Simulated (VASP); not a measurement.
# CdS (P6_3mc) in VASP: single point with PBE

Aim: the single point of CdS with PBE.

Everything below comes from runs of VASP 6.6.1. Logs are shortened: lines on timing, memory, paths and dates and some standing lists are left out, and cuts for length are marked.

## Step 1: The cell of the first run

Symmetry: P6_3mc, No. 186, hexagonal system. The conventional cell has a = 4.111 Å, b = 4.111 Å, c = 6.713 Å, α = 90.00°, β = 90.00°, γ = 120.00°. Within 3.3 Å of Cd (site symmetry 3m) lie 4 S at 2.52 Å. Within 3.3 Å of S (site symmetry 3m) lie 4 Cd at 2.52 Å.

## Step 2: Single point, PBE

File INCAR:

```
SYSTEM = CdS
PREC = Accurate
ENCUT = 500
EDIFF = 1E-6
ISMEAR = 0
SIGMA = 0.05
LREAL = .FALSE.
LASPH = .TRUE.
NELM = 120
ALGO = Normal
ISIF = 2
LWAVE = .FALSE.
LCHARG = .FALSE.
GGA = PE
NBANDS = 26
GGA_COMPAT = .FALSE.
```

File KPOINTS:

```
regular mesh
0
G
  8 8 5
  0 0 0
```

File POSCAR:

```
CdS
1.0
    4.1111839979      0.0000000000      0.0000000000
   -2.0555919990      3.5603897818      0.0000000000
    0.0000000000      0.0000000000      6.7130000000
Cd S
2 2
Direct
    0.3333333333      0.6666666667      0.0006996399
    0.6666666667      0.3333333333      0.5006996399
    0.3333333333      0.6666666667      0.3763003601
    0.6666666667      0.3333333333      0.8763003601
```

Potentials or basis: VASP PAW PBE potentials, release 64 (Cd, S).

Run with:

```sh
cat potpaw_PBE.64/Cd/POTCAR potpaw_PBE.64/S/POTCAR > POTCAR
mpirun -np 1 vasp_std > vasp.out
```

OUTCAR:

```text
SYSTEM = CdS
   PREC = Accurate
   ENCUT = 500
   EDIFF = 1E-6
   ISMEAR = 0
   LREAL = .FALSE.
   LASPH = .TRUE.
   NELM = 120
   ISIF = 2
   GGA = PE

 ion  position               nearest neighbor table
   1  0.333  0.667  0.001-   4 2.52   4 2.52   4 2.52   3 2.52
   2  0.667  0.333  0.501-   3 2.52   3 2.52   3 2.52   4 2.52
   3  0.333  0.667  0.376-   2 2.52   2 2.52   2 2.52   1 2.52
   4  0.667  0.333  0.876-   1 2.52   1 2.52   1 2.52   2 2.52

  LATTYP: Found a hexagonal cell.
 ALAT       =     4.1111839979
 C/A-ratio  =     1.6328629425

  Lattice vectors:

 A1 = (   4.1111839979,   0.0000000000,   0.0000000000)
 A2 = (  -2.0555919990,   3.5603897818,   0.0000000000)
 A3 = (   0.0000000000,   0.0000000000,   6.7130000000)

Analysis of symmetry for initial positions (statically):
=====================================================================
 Subroutine PRICEL returns:
 Original cell was already a primitive cell.

 Routine SETGRP: Setting up the symmetry group for a
 hexagonal supercell.

 Subroutine GETGRP returns: Found 12 space group operations
 (whereof  6 operations were pure point group operations)
 out of a pool of 24 trial point group operations.

The static configuration has the point symmetry C_3v.
 The point group associated with its full space group is C_6v.

Analysis of symmetry for dynamics (positions and initial velocities):
=====================================================================
 Subroutine PRICEL returns:
 Original cell was already a primitive cell.

 Routine SETGRP: Setting up the symmetry group for a
 hexagonal supercell.

 Subroutine GETGRP returns: Found 12 space group operations
 (whereof  6 operations were pure point group operations)
 out of a pool of 24 trial point group operations.

The dynamic configuration has the point symmetry C_3v.
 The point group associated with its full space group is C_6v.

 Subroutine INISYM returns: Found 12 space group operations
 (whereof  6 operations are pure point group operations),
 and found     1 'primitive' translations

----------------------------------------------------------------------------------------

                                     Primitive cell

  volume of cell :      98.2610

  direct lattice vectors                    reciprocal lattice vectors
     4.111183998  0.000000000  0.000000000     0.243238931  0.140434062  0.000000000
    -2.055591999  3.560389782  0.000000000     0.000000000  0.280868124  0.000000000
     0.000000000  0.000000000  6.713000000     0.000000000  0.000000000  0.148964695

  length of vectors
     4.111183998  4.111183998  6.713000000     0.280868124  0.280868124  0.148964695

  position of ions in fractional coordinates (direct lattice)
     0.333333333  0.666666667  0.000699640
     0.666666667  0.333333333  0.500699640
     0.333333333  0.666666667  0.376300360
     0.666666667  0.333333333  0.876300360

  ion indices of the primitive-cell ions
   primitive index   ion index
                 1           1
                 2           2
                 3           3
                 4           4

----------------------------------------------------------------------------------------

 KPOINTS: regular mesh

Automatic generation of k-mesh.
 Grid dimensions read from file:
 generate k-points for:    8    8    5

 Generating k-lattice:

  Cartesian coordinates                     Fractional coordinates (reciprocal lattice)
     0.030404866  0.017554258  0.000000000     0.125000000  0.000000000  0.000000000
     0.000000000  0.035108516  0.000000000     0.000000000  0.125000000  0.000000000
     0.000000000  0.000000000  0.029792939     0.000000000  0.000000000  0.200000000

  Length of vectors
     0.035108516  0.035108516  0.029792939

  Shift w.r.t. Gamma in fractional coordinates (k-lattice)
     0.000000000  0.000000000  0.000000000

 Subroutine IBZKPT returns following result:
 ===========================================

 Found     30 irreducible k-points:

 Following reciprocal coordinates:
            Coordinates               Weight
  0.000000  0.000000  0.000000      1.000000
  0.125000 -0.000000  0.000000      6.000000
  0.250000 -0.000000  0.000000      6.000000
  0.375000 -0.000000  0.000000      6.000000
  0.500000 -0.000000  0.000000      3.000000
  0.125000  0.125000  0.000000      6.000000
[... 16 lines left out ...]
  0.250000 -0.000000  0.400000     12.000000
  0.375000 -0.000000  0.400000     12.000000
 [... further k-points ...]
   k-points           NKPTS =     30   k-points in BZ     NKDIM =     30   number of bands    NBANDS=     26
   number of dos      NEDOS =    301   number of ions     NIONS =      4
   total plane-waves  NPLWV =  45000
   dimension x,y,z NGX =    30 NGY =   30 NGZ =   50
   dimension x,y,z NGXF=    60 NGYF=   60 NGZF=  100
   ions per type =               2   2
   NGX,Y,Z   is equivalent  to a cutoff of  12.13, 12.13, 12.38 a.u.
   NGXF,Y,Z  is equivalent  to a cutoff of  24.26, 24.26, 24.76 a.u.
 SYSTEM =  CdS
   PREC   = accura    normal or accurate (medium, high low for compatibility)
   ISTART =      0    job   : 0-new  1-cont  2-samecut
   ICHARG =      2    charge: 1-file 2-atom 10-const
   ISPIN  =      1    spin polarized calculation?
   LNONCOLLINEAR =      F non collinear calculations
   LSORBIT =      F    spin-orbit coupling
   LASPH  =      T    aspherical Exc in radial PAW
   ENCUT  =  500.0 eV  36.75 Ry    6.06 a.u.   7.50  7.50 12.24*2*pi/ulx,y,z
   NELM   =    120;   NELMIN=  2; NELMDL= -5     # of ELM steps
   EDIFF  = 0.1E-05   stopping-criterion for ELM
   LREAL  =      F    real-space projection
   EDIFFG = 0.1E-04   stopping-criterion for IOM
   NSW    =      0    number of steps for IOM
   IBRION =     -1    ionic relax: 0-MD 1-quasi-New 2-CG
   NFREE  =      0    steps in history (QN), initial steepest desc. (CG)
   ISIF   =      2    stress and relaxation
   ISYM   =      2    0-nonsym 1-usesym 2-fastsym
   POTIM  = 0.5000    time-step for ionic-motion
   TEBEG  =    0.0;   TEEND  =   0.0 temperature during run
   PSTRESS=    0.0 pullay stress
   NELECT =      36.0000    total number of electrons
   NUPDOWN=      -1.0000    fix difference up-down
   EMIN   =  10.00;   EMAX   =-10.00  energy-range for DOS
   EFERMI =   0.00;   METHOD = LEGACY
   ISMEAR =     0;   SIGMA  =   0.05  broadening in eV -4-tet -1-fermi 0-gaus
   EFERMI_NEDOS =   21; number of points for ismear=-14 and -15
   IALGO  =     38    algorithm
   IMIX   =      4    mixing-type and parameters
     AMIX     =   0.40;   BMIX     =  1.00
     AMIX_MAG =   1.60;   BMIX_MAG =  1.00
  volume/ion in A,a.u.               =      24.57       165.77
  Fermi-wavevector in a.u.,A,eV,Ry     =   1.171427  2.213676 18.670481  1.372242
  Thomas-Fermi vector in A             =   2.307871
   LORBIT       =      0    0 simple, 1 ext, 2 COOP (PROOUT), +10 PAW based schemes
   GGA     = PE    functional components
   LHFCALC =     F    Hartree Fock is set to
   AEXX    =    0.0000 exact exchange contribution
   IVDW    =     0    specifies the selected vdW correction
   LEPSILON=     F    determine dielectric tensor
   LRPA    =     F    only Hartree local field effects (RPA)
 non-spin polarized calculation
 Gauss-broadening in eV      SIGMA  =   0.05
  energy-cutoff  :      500.00
  volume of cell :       98.26
 maximum number of plane-waves:      2539
 NGX is ok and might be reduce to    30

 number of electron      36.0000000 magnetization

 Free energy of the ion-electron system (eV)
  ---------------------------------------------------
  ext. energy  EPLUGINS =         0.00000000
  ---------------------------------------------------
  free energy    TOTEN  =       -12.22457445 eV

  energy without entropy =      -12.22457445  energy(sigma->0) =      -12.22457445

 E-fermi :   1.6482     XC(G=0):  -9.1904

 val. band max:        1.4015983207   @ k =   0.0000   0.0000   0.0000
 cond. band min:       2.6463027672   @ k =   0.0000   0.0000   0.0000
 fundamental gap:      1.2447044466
 Fermi energy:         1.6481935063

 k-point     1 :       0.0000    0.0000    0.0000
  band No.  band energies     occupation
      1     -11.0374      2.00000
      2     -10.5976      2.00000
      3      -6.3491      2.00000
      4      -6.3385      2.00000
      5      -6.3385      2.00000
      6      -6.2510      2.00000
[... 18 lines left out ...]
     25       9.0080      0.00000
     26       9.1364      0.00000

 k-point     2 :       0.1250   -0.0000    0.0000
  band No.  band energies     occupation
      1     -10.9807      2.00000
      2     -10.5725      2.00000
      3      -6.3302      2.00000
      4      -6.3152      2.00000
      5      -6.2975      2.00000
      6      -6.2241      2.00000
[... 18 lines left out ...]
     25       8.9968      0.00000
     26       9.3494      0.00000

 k-point     3 :       0.2500   -0.0000    0.0000
  band No.  band energies     occupation
      1     -10.8380      2.00000
      2     -10.5170      2.00000
      3      -6.2839      2.00000
      4      -6.2667      2.00000
      5      -6.1866      2.00000
      6      -6.1381      2.00000
[... 18 lines left out ...]
     25       9.4375      0.00000
     26       9.8830      0.00000

 k-point     4 :       0.3750   -0.0000    0.0000
  band No.  band energies     occupation
      1     -10.6811      2.00000
      2     -10.4748      2.00000
      3      -6.2517      2.00000
      4      -6.2326      2.00000
      5      -6.0884      2.00000
      6      -6.0596      2.00000
[... 18 lines left out ...]
     25       9.8043      0.00000
     26      10.7202      0.00000
[... 496 lines left out ...]
      1     -10.8355      2.00000
      2     -10.7085      2.00000
      3      -6.2898      2.00000
      4      -6.2869      2.00000
      5      -6.2632      2.00000
      6      -6.2570      2.00000
[... 18 lines left out ...]
     25       8.6580      0.00000
     26       8.7401      0.00000

 k-point    23 :       0.2500   -0.0000    0.4000
  band No.  band energies     occupation
      1     -10.7203      2.00000
      2     -10.6204      2.00000
      3      -6.2468      2.00000
      4      -6.2242      2.00000
      5      -6.2120      2.00000
      6      -6.1844      2.00000
[... 18 lines left out ...]
     25       8.9699      0.00000
     26       9.4855      0.00000

 k-point    24 :       0.3750   -0.0000    0.4000
  band No.  band energies     occupation
      1     -10.6010      2.00000
      2     -10.5368      2.00000
      3      -6.2325      2.00000
      4      -6.1824      2.00000
      5      -6.1710      2.00000
      6      -6.1167      2.00000
[... 18 lines left out ...]
     25       9.3077      0.00000
     26      10.1551      0.00000

 [... further k-points ...]

------------------------ aborting loop because EDIFF is reached ----------------------------------------

  FORCE on cell =-STRESS in cart. coord.  units (eV):
  Direction    XX          YY          ZZ          XY          YZ          ZX
  --------------------------------------------------------------------------------------
  -------------------------------------------------------------------------------------
  Total        2.4158405      2.4158405      2.3428925     -0.0000000      0.0000000      0.0000000
  in kB       39.3910665     39.3910665     38.2016247     -0.0000000      0.0000000      0.0000000
  external PRESSURE =      38.9945859 kB  Pullay stress =       0.0000000 kB

 VOLUME and BASIS-vectors are now :
 -----------------------------------------------------------------------------
  energy-cutoff  :      500.00
  volume of cell :       98.26
      direct lattice vectors                 reciprocal lattice vectors
     4.111183998  0.000000000  0.000000000     0.243238931  0.140434062  0.000000000
    -2.055591999  3.560389782  0.000000000     0.000000000  0.280868124  0.000000000
     0.000000000  0.000000000  6.713000000     0.000000000  0.000000000  0.148964695

 POSITION                                       TOTAL-FORCE (eV/Angst)
 -----------------------------------------------------------------------------------
     -0.00000      2.37359      0.00470         0.000000      0.000000      0.000998
      2.05559      1.18680      3.36120        -0.000000     -0.000000      0.000998
     -0.00000      2.37359      2.52610         0.000000     -0.000000     -0.000998
      2.05559      1.18680      5.88260        -0.000000      0.000000     -0.000998
 -----------------------------------------------------------------------------------
    total drift:                               -0.000000      0.000000      0.000598

  FREE ENERGIE OF THE ION-ELECTRON SYSTEM (eV)
  ---------------------------------------------------
  free  energy   TOTEN  =       -12.2245744540 eV

  energy  without entropy=      -12.2245744540  energy(sigma->0) =      -12.22457445
```

It took 81 s on 1 thread of Intel Xeon (Emerald Rapids), shared host; peak memory 0.23 GiB.

Results:

```
Free energy            : -12.2246 eV
Pressure               : 3.9 GPa
Band gap on the k mesh : 1.24 eV
```

Stress tensor (GPa, compression positive):
```
3.94 0.00 0.00
0.00 3.94 0.00
0.00 0.00 3.82
```

Caveat: the cell stands under pressure.
